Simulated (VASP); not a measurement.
# ZrCF (P1) in VASP: single point with r2SCAN

Aim: the single point of ZrCF with r2SCAN.

Program: VASP 6.6.1. These are calculated values, not measurements. Logs are shortened: lines on timing, memory, paths and dates and some standing lists are left out, and cuts for length are marked.

### Step 1. The cell of the first run

The typed cell holds 3 atoms: a = 3.774 Å, b = 3.602 Å, c = 3.795 Å, α = 64.27°, β = 62.60°, γ = 63.26°.

### Step 2. Single point, r2SCAN

Input file POSCAR:

```
ZrCF
1.0
   -0.1453110000      2.7114260000      2.6216780000
    2.5292830000     -0.0864940000      2.5628610000
    2.6184570000      2.7417830000     -0.1756690000
C Zr F
1 1 1
Direct
    0.0074880000      0.9977130000      0.9937000000
    0.4911130000      0.5085390000      0.5029520000
    0.8338600000      0.5506440000      0.8011600000
```

Input file INCAR.step1:

```
SYSTEM = ZrCF
  PREC = Accurate
  ENCUT = 580
  ISMEAR = -1
  SIGMA = 0.1
  LREAL = .FALSE.
  LASPH = .TRUE.
  NELM = 120
  NBANDS = 18
  GGA = PE
  ALGO = Normal
  EDIFF = 1E-5
  LWAVE = .TRUE.
  LCHARG = .FALSE.
  GGA_COMPAT = .FALSE.
```

Input file INCAR.step2:

```
SYSTEM = ZrCF
  PREC = Accurate
  ENCUT = 580
  EDIFF = 1E-6
  ISMEAR = -1
  SIGMA = 0.1
  LREAL = .FALSE.
  LASPH = .TRUE.
  NELM = 120
  ALGO = Normal
  ISIF = 2
  LWAVE = .FALSE.
  LCHARG = .TRUE.
  METAGGA = R2SCAN
  LMIXTAU = .TRUE.
  LELF = .TRUE.
  LVHAR = .TRUE.
  NBANDS = 18
  ISTART = 1
  GGA_COMPAT = .FALSE.
```

Input file KPOINTS:

```
Automatic mesh
0
Gamma
  6 6 6
  0 0.5 0
```

Potentials or basis: VASP PAW PBE potentials, release 64 (C, Zr_sv, F).

The run is started by

```bash
$ cat potpaw_PBE.64/C/POTCAR potpaw_PBE.64/Zr_sv/POTCAR potpaw_PBE.64/F/POTCAR > POTCAR
$ cp INCAR.step1 INCAR
$ mpirun -np 1 vasp_std > vasp.out
$ cp INCAR.step2 INCAR
$ mpirun -np 1 vasp_std > vasp.out
```

OUTCAR:

```text
SYSTEM = ZrCF
   PREC = Accurate
   ENCUT = 580
   EDIFF = 1E-6
   ISMEAR = -1
   LREAL = .FALSE.
   LASPH = .TRUE.
   NELM = 120
   ISIF = 2
   METAGGA = R2SCAN
   ISTART = 1

 ion  position               nearest neighbor table
   1  0.007  0.998  0.994-   3 1.71   2 2.59   2 2.67   2 2.70   2 2.70   2 2.75   2 2.79
   2  0.491  0.509  0.503-   3 2.16   3 2.16   3 2.33   1 2.59   1 2.67   1 2.70   1 2.70   1 2.75
                             1 2.79
   3  0.834  0.551  0.801-   1 1.71   2 2.16   2 2.16   2 2.33

  LATTYP: Found a triclinic cell.
 ALAT       =     6.7094488270
 B/A-ratio  =     0.5861123747
 C/A-ratio  =     1.3240126130
 COS(alpha) =     0.0006605884
 COS(beta)  =     0.4526518324
 COS(gamma) =     0.8761666704

  Lattice vectors:

 A1 = (  -2.9090790000,   2.6810690000,   5.4190250000)
 A2 = (  -2.7637680000,  -0.0303570000,   2.7973470000)
 A3 = (   5.0024290000,   5.3667150000,   5.0088700000)

Analysis of symmetry for initial positions (statically):
=====================================================================
 Subroutine PRICEL returns:
 Original cell was already a primitive cell.

 Routine SETGRP: Setting up the symmetry group for a
 triclinic supercell.

 Subroutine GETGRP returns: Found  1 space group operations
 (whereof  1 operations were pure point group operations)
 out of a pool of  2 trial point group operations.

The static configuration has the point symmetry C_1 .

Analysis of symmetry for dynamics (positions and initial velocities):
=====================================================================
 Subroutine PRICEL returns:
 Original cell was already a primitive cell.

 Routine SETGRP: Setting up the symmetry group for a
 triclinic supercell.

 Subroutine GETGRP returns: Found  1 space group operations
 (whereof  1 operations were pure point group operations)
 out of a pool of  2 trial point group operations.

The dynamic configuration has the point symmetry C_1 .

 Subroutine INISYM returns: Found  1 space group operations
 (whereof  1 operations are pure point group operations),
 and found     1 'primitive' translations

----------------------------------------------------------------------------------------

                                     Primitive cell

  volume of cell :      39.1937

  direct lattice vectors                    reciprocal lattice vectors
    -0.145311000  2.711426000  2.621678000    -0.178896450  0.182556312  0.182713685
     2.529283000 -0.086494000  2.562861000     0.195551454 -0.174498041  0.191310414
     2.618457000  2.741783000 -0.175669000     0.183084699  0.178686291 -0.174655482

  length of vectors
     3.774406149  3.601806521  3.795332749     0.314189493  0.324483608  0.309763353

  position of ions in fractional coordinates (direct lattice)
     0.007488000  0.997713000  0.993700000
     0.491113000  0.508539000  0.502952000
     0.833860000  0.550644000  0.801160000

  ion indices of the primitive-cell ions
   primitive index   ion index
                 1           1
                 2           2
                 3           3

----------------------------------------------------------------------------------------

 KPOINTS: Automatic mesh

Automatic generation of k-mesh.
 Grid dimensions read from file:
 generate k-points for:    6    6    6

 Generating k-lattice:

  Cartesian coordinates                     Fractional coordinates (reciprocal lattice)
    -0.029816075  0.030426052  0.030452281     0.166666667  0.000000000  0.000000000
     0.032591909 -0.029083007  0.031885069     0.000000000  0.166666667 -0.000000000
     0.030514116  0.029781049 -0.029109247     0.000000000 -0.000000000  0.166666667

  Length of vectors
     0.052364915  0.054080601  0.051627226

  Shift w.r.t. Gamma in fractional coordinates (k-lattice)
     0.000000000  0.500000000  0.000000000

 Subroutine IBZKPT returns following result:
 ===========================================

 Found    108 irreducible k-points:

 Following reciprocal coordinates:
            Coordinates               Weight
  0.000000  0.083333  0.000000      2.000000
  0.166667  0.083333 -0.000000      2.000000
  0.333333  0.083333 -0.000000      2.000000
  0.500000  0.083333 -0.000000      2.000000
 -0.333333  0.083333  0.000000      2.000000
 -0.166667  0.083333  0.000000      2.000000
[... 16 lines left out ...]
 -0.333333  0.083333  0.166667      2.000000
 -0.166667  0.083333  0.166667      2.000000
 [... further k-points ...]
   k-points           NKPTS =    108   k-points in BZ     NKDIM =    108   number of bands    NBANDS=     18
   number of dos      NEDOS =    301   number of ions     NIONS =      3
   total plane-waves  NPLWV =  25200
   dimension x,y,z NGX =    30 NGY =   28 NGZ =   30
   dimension x,y,z NGXF=    60 NGYF=   56 NGZF=   60
   ions per type =               1   1   1
   NGX,Y,Z   is equivalent  to a cutoff of  13.21, 12.92, 13.14 a.u.
   NGXF,Y,Z  is equivalent  to a cutoff of  26.43, 25.85, 26.28 a.u.
 SYSTEM =  ZrCF
   PREC   = accura    normal or accurate (medium, high low for compatibility)
   ISTART =      1    job   : 0-new  1-cont  2-samecut
   ICHARG =      0    charge: 1-file 2-atom 10-const
   ISPIN  =      1    spin polarized calculation?
   LNONCOLLINEAR =      F non collinear calculations
   LSORBIT =      F    spin-orbit coupling
   LASPH  =      T    aspherical Exc in radial PAW
   ENCUT  =  580.0 eV  42.63 Ry    6.53 a.u.   7.41  7.07  7.45*2*pi/ulx,y,z
   NELM   =    120;   NELMIN=  2; NELMDL=  0     # of ELM steps
   EDIFF  = 0.1E-05   stopping-criterion for ELM
   LREAL  =      F    real-space projection
   EDIFFG = 0.1E-04   stopping-criterion for IOM
   NSW    =      0    number of steps for IOM
   IBRION =     -1    ionic relax: 0-MD 1-quasi-New 2-CG
   NFREE  =      0    steps in history (QN), initial steepest desc. (CG)
   ISIF   =      2    stress and relaxation
   ISYM   =      2    0-nonsym 1-usesym 2-fastsym
   POTIM  = 0.5000    time-step for ionic-motion
   TEBEG  =    0.0;   TEEND  =   0.0 temperature during run
   PSTRESS=    0.0 pullay stress
   NELECT =      23.0000    total number of electrons
   NUPDOWN=      -1.0000    fix difference up-down
   EMIN   =  10.00;   EMAX   =-10.00  energy-range for DOS
   EFERMI =   0.00;   METHOD = LEGACY
   ISMEAR =    -1;   SIGMA  =   0.10  broadening in eV -4-tet -1-fermi 0-gaus
   EFERMI_NEDOS =   21; number of points for ismear=-14 and -15
   IALGO  =     38    algorithm
   IMIX   =      4    mixing-type and parameters
     AMIX     =   0.40;   BMIX     =  1.00
     AMIX_MAG =   1.60;   BMIX_MAG =  1.00
  volume/ion in A,a.u.               =      13.06        88.16
  Fermi-wavevector in a.u.,A,eV,Ry     =   1.370604  2.590066 25.559299  1.878555
  Thomas-Fermi vector in A             =   2.496375
   LORBIT       =      0    0 simple, 1 ext, 2 COOP (PROOUT), +10 PAW based schemes
   METAGGA = R2SCAN    functional components
   LHFCALC =     F    Hartree Fock is set to
   AEXX    =    0.0000 exact exchange contribution
   IVDW    =     0    specifies the selected vdW correction
   LEPSILON=     F    determine dielectric tensor
   LRPA    =     F    only Hartree local field effects (RPA)
 non-spin polarized calculation
  energy-cutoff  :      580.00
  volume of cell :       39.19
 maximum number of plane-waves:      1254
 NGX is ok and might be reduce to    30
   NGX = 15   NGY = 15   NGZ = 15

 number of electron      23.0000001 magnetization

 Free energy of the ion-electron system (eV)
  ---------------------------------------------------
  ext. energy  EPLUGINS =         0.00000000
  ---------------------------------------------------
  free energy    TOTEN  =       -36.12616000 eV

  energy without entropy =      -36.04621621  energy(sigma->0) =      -36.08618811

 E-fermi :   8.0517     XC(G=0): -11.9163

 val. band max:        8.0505096309   @ k =   0.5000   0.0833   0.3333
 cond. band min:       8.0535271727   @ k =   0.5000  -0.4167   0.3333
 fundamental gap:      0.0030175418
 Fermi energy:         8.0516516356

 k-point     1 :       0.0000    0.0833    0.0000
  band No.  band energies     occupation
      1     -44.1399      2.00000
      2     -21.5598      2.00000
      3     -21.4703      2.00000
      4     -21.1755      2.00000
      5     -20.7842      2.00000
      6      -3.4667      2.00000
[... 10 lines left out ...]
     17      11.7550      0.00000
     18      12.6849      0.00000

 k-point     2 :       0.1667    0.0833   -0.0000
  band No.  band energies     occupation
      1     -44.1356      2.00000
      2     -22.1007      2.00000
      3     -21.4154      2.00000
      4     -21.1553      2.00000
      5     -20.2951      2.00000
      6      -3.4333      2.00000
[... 10 lines left out ...]
     17      12.2962      0.00000
     18      13.4316      0.00000

 k-point     3 :       0.3333    0.0833   -0.0000
  band No.  band energies     occupation
      1     -44.1253      2.00000
      2     -22.6362      2.00000
      3     -21.4254      2.00000
      4     -21.1630      2.00000
      5     -19.7187      2.00000
      6      -3.5495      2.00000
[... 10 lines left out ...]
     17      12.9468      0.00000
     18      15.1375      0.00000

 k-point     4 :       0.5000    0.0833   -0.0000
  band No.  band energies     occupation
      1     -44.1192      2.00000
      2     -22.8383      2.00000
      3     -21.4300      2.00000
      4     -21.1776      2.00000
      5     -19.4980      2.00000
      6      -3.6960      2.00000
[... 375 lines left out ...]
      4     -21.1774      2.00000
      5     -19.5056      2.00000
      6      -3.7404      2.00000
[... 10 lines left out ...]
     17      13.2523      0.00000
     18      15.9837      0.00000

 k-point    23 :      -0.3333    0.0833    0.1667
  band No.  band energies     occupation
      1     -44.1199      2.00000
      2     -22.7551      2.00000
      3     -21.4853      2.00000
      4     -21.1778      2.00000
      5     -19.5424      2.00000
      6      -3.6912      2.00000
[... 10 lines left out ...]
     17      13.4892      0.00000
     18      16.0470      0.00000

 k-point    24 :      -0.1667    0.0833    0.1667
  band No.  band energies     occupation
      1     -44.1287      2.00000
      2     -22.3895      2.00000
      3     -21.4853      2.00000
      4     -21.1690      2.00000
      5     -19.9303      2.00000
      6      -3.5634      2.00000
[... 10 lines left out ...]
     17      12.8977      0.00000
     18      15.0205      0.00000

 [... further k-points ...]
[... 5 lines left out ...]
  --------------------------------------------------------------------------------------
  -------------------------------------------------------------------------------------
  Total       -2.4566812     -1.2496255     -1.2998367     -0.1728432      0.9409007      2.7508601
  in kB     -100.4252871    -51.0827368    -53.1352945     -7.0655610     38.4625488    112.4508610
  external PRESSURE =     -68.2144395 kB  Pullay stress =       0.0000000 kB

 VOLUME and BASIS-vectors are now :
 -----------------------------------------------------------------------------
  energy-cutoff  :      580.00
  volume of cell :       39.19
      direct lattice vectors                 reciprocal lattice vectors
    -0.145311000  2.711426000  2.621678000    -0.178896450  0.182556312  0.182713685
     2.529283000 -0.086494000  2.562861000     0.195551454 -0.174498041  0.191310414
     2.618457000  2.741783000 -0.175669000     0.183084699  0.178686291 -0.174655482

 POSITION                                       TOTAL-FORCE (eV/Angst)
 -----------------------------------------------------------------------------------
      5.12437      2.65852      2.40207        -1.385738      2.173164     -1.230810
      2.53183      2.66662      2.50250         0.381372     -0.793614      0.533524
      3.36937      4.40993      3.45660         1.004365     -1.379551      0.697286
 -----------------------------------------------------------------------------------
    total drift:                                0.000748     -0.000631      0.000971

  FREE ENERGIE OF THE ION-ELECTRON SYSTEM (eV)
  ---------------------------------------------------
  free  energy   TOTEN  =       -36.1261600049 eV

  energy  without entropy=      -36.0462162125  energy(sigma->0) =      -36.08618811
```

It took 5.5 min on 1 thread of Intel Xeon 8481C, shared host; peak memory 0.24 GiB.

Results:

- Free energy: -36.1262 eV
- Pressure: -6.8 GPa
- Largest force: 2.856 eV/Å
- Band gap on the k mesh: zero (an odd number of electrons rules out a gap without spin polarisation)

Forces in eV/Å, atoms in the order of the input:
```
C   -1.386  2.173 -1.231
Zr   0.381 -0.794  0.534
F    1.004 -1.380  0.697
```

Stress tensor (GPa, compression positive):
```
-10.04  -0.71  11.25
 -0.71  -5.11   3.85
 11.25   3.85  -5.31
```

Levels at points of the mesh, in eV from the Fermi level:
```tsv
k point	band 10	band 11	band 12	band 13	band 14	band 15
(0.00, 0.08, 0.00)	-1.03	-0.63	-0.36	0.79	1.14	2.94
```

Caveat: the cell stands under tension; the PAW data sets were made with another functional, which shifts forces and pressure a little; an odd number of electrons without spin polarisation forces a metal; a magnetic or distorted state may lie lower.
